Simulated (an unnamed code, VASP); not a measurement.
BiTe in VASP and in the unnamed code

The input INCAR:

```
ALGO     = Normal         # electronic algorithm
EDIFF    = 1E-6           # SCF threshold, eV
ENCUT    = 500            # plane-wave cutoff, eV
GGA_COMPAT= F            
ISIF     = 2              # what is computed and relaxed
ISMEAR   = -1             # smearing method
LASPH    = T              # aspherical terms in the spheres
LCHARG   = F              # write CHGCAR
LREAL    = F              # projectors in reciprocal space
LWAVE    = F              # write WAVECAR
NBANDS   = 18             # bands
NELM     = 120            # most SCF steps
PREC     = Accurate       # precision mode
SIGMA    = 0.15           # smearing width, eV
```

KPOINTS

```
k-points
0
Gamma
  12 12 12
```

The input POSCAR:

```
BiTe
1.0
    0.0000000000      3.1772293002      3.1772293002
    3.1772293002      0.0000000000      3.1772293002
    3.1772293002      3.1772293002      0.0000000000
Bi Te
1 1
Direct
    0.0000000000      0.0000000000      0.0000000000
    0.5000000000      0.5000000000      0.5000000000
```

Input for the unnamed code:

```yaml
crystal:
  lattice:
    - [0.0, 3.1772293002, 3.1772293002]
    - [3.1772293002, 0.0, 3.1772293002]
    - [3.1772293002, 3.1772293002, 0.0]
  atoms:
    - { symbol: Bi, position: [0.0, 0.0, 0.0] }
    - { symbol: Te, position: [0.5, 0.5, 0.5] }
basis:
  ecutwfc: 420
  precision: f64
kpoints:
  mp_grid: { grid: [12, 12, 12] }
hamiltonian:
  xc: lda
scf:
  occupations: { method: fermi_dirac, width: 0.15 }
  mixing: { algorithm: broyden, beta: 0.1, ndim: 8 }
  eigensolver: { kind: davidson }
output:
  forces: true
  eigenvalues: true
  stress: true
```

Alike in both runs: task single point; functional LDA; k mesh 12 × 12 × 12; occupations fermi-dirac, width 0.15 eV; no spin polarisation.

|  | VASP | unnamed code |
| --- | --- | --- |
| version | VASP 6.6.1 | unnamed code |
| potentials or method | VASP PAW LDA potentials, release 64 (Bi_d, Te) | scalar-relativistic, plane waves, PAW |
| plane-wave cutoff (eV) | 500 | 420 |
| valence electrons in the cell | 21 | 31 |

```tsv
	VASP	unnamed code	unnamed code less VASP
gap on the k mesh at the Fermi level (eV)	none	none	-
pressure (GPa)	0.1	0.0	-0.08
```

LDA's correlation is that of Perdew and Zunger in VASP and of Perdew and Wang (1992) in the unnamed code. A gap of «none» marks a metal or a gap that the smearing closes. VASP's potentials hold 21 valence electrons a cell and the unnamed code's 31, so a difference there can come from the potentials and not from the codes.

Neither program's run includes spin-orbit coupling.

Time and hardware:

- unnamed code: 8.9 s of wall time on 1 thread of an Intel Xeon at 2.7 GHz, started by `dft run input.yaml --threads 1 --pin off --max-ram 3072MiB --backend cpu --events-out ev --progress --plain --runs-dir out`.

Each time is that of a single run on a shared host, so it is rough. A run may also have computed things that aren't shown. The unnamed code was a development build.
